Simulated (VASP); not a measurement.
Here is a VASP 6.6.1 calculation.

Contents of POSCAR:

```
Ni
1.0
    0.0000000000      2.5723530613      2.5723530613
    2.5723530613      0.0000000000      2.5723530613
    2.5723530613      2.5723530613      0.0000000000
Ni
2
Direct
    0.1250000000      0.1250000000      0.1250000000
    0.8750000000      0.8750000000      0.8750000000
```

The input INCAR.step1:

```
  PREC = Accurate
  ENCUT = 520
  ISMEAR = -1
  SIGMA = 0.1
  LREAL = F
  LASPH = T
  NELM = 100
  NBANDS = 17
  GGA = PE
  ALGO = Normal
  EDIFF = 1E-4
  LWAVE = T
  LCHARG = F
```

Contents of INCAR.step2:

```
  PREC = Accurate
  ENCUT = 520
  EDIFF = 1E-6
  ISMEAR = -1
  SIGMA = 0.1
  LREAL = F
  LASPH = T
  NELM = 100
  ALGO = Normal
  ISIF = 2
  LWAVE = F
  LCHARG = F
  METAGGA = R2SCAN
  LMIXTAU = T
  NBANDS = 17
  ISTART = 1
```

Contents of KPOINTS:

```
Automatic mesh
0
Gamma
  12 12 12
```

Potentials or basis: VASP PAW PBE potentials, release 64 (Ni).

Command:

```bash
$ cat potpaw_PBE.64/Ni/POTCAR > POTCAR
$ cp INCAR.step1 INCAR
$ mpirun -np 1 vasp_std > vasp.out
$ cp INCAR.step2 INCAR
$ mpirun -np 1 vasp_std > vasp.out
```

What does it give for the pressure?

-6.6 GPa.

Estimate the band gap on the k mesh.

zero (band 10 reaches 4.18 eV, above the bottom of band 11 at 3.89 eV).

Caveat: the PAW data sets were made with another functional, which shifts forces and pressure a little; the run has no spin polarisation. Spin polarisation is off, so any magnetic state and its effect on volume and gap are missing.

The r2SCAN single point behind this (2 atoms in its input) took 1.7 min on one MPI rank of Intel Xeon Platinum 8488C (Sapphire Rapids). The host was shared with other jobs, which can slow a run.
